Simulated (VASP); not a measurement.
Br, 1 atom in the cell. The structure is hexagonal, space group P6/mmm (No. 191). The conventional cell has a = 3.194 Å, b = 3.194 Å, c = 2.919 Å, α = 90.00°, β = 90.00°, γ = 120.00°. Br (site symmetry 6/mmm) has 8 Br at 2.92 to 3.19 Å within 3.8 Å. 

```yaml
Program: VASP 6.6.1
Task: single point
Functional: PBEsol
Potentials_or_basis: VASP PAW PBE potentials, release 64 (Br)
Cutoff: 520 eV
k_mesh: 6 × 6 × 6
Occupations: gaussian, width 0.1 eV
Spin: no spin polarisation
Dipole_correction: no
Further_INCAR_settings: ALGO = Normal; EDIFF = 1e-07; NBANDS = 10
```

Potentials or basis: VASP PAW PBE potentials, release 64 (Br).

Command:

```sh
$ cat potpaw_PBE.64/Br/POTCAR > POTCAR
$ mpirun -np 1 vasp_std > vasp.out
```

Hardware: 1 thread of Intel(R) Xeon(R) Platinum 8488C (Sapphire Rapids), with other jobs on the host.

How long does it take, and how much memory?

It took 5.1 s on 1 thread of Intel(R) Xeon(R) Platinum 8488C (Sapphire Rapids) (shared host), peak memory 0.13 GiB. Counts: scf iterations 11, k points 28.
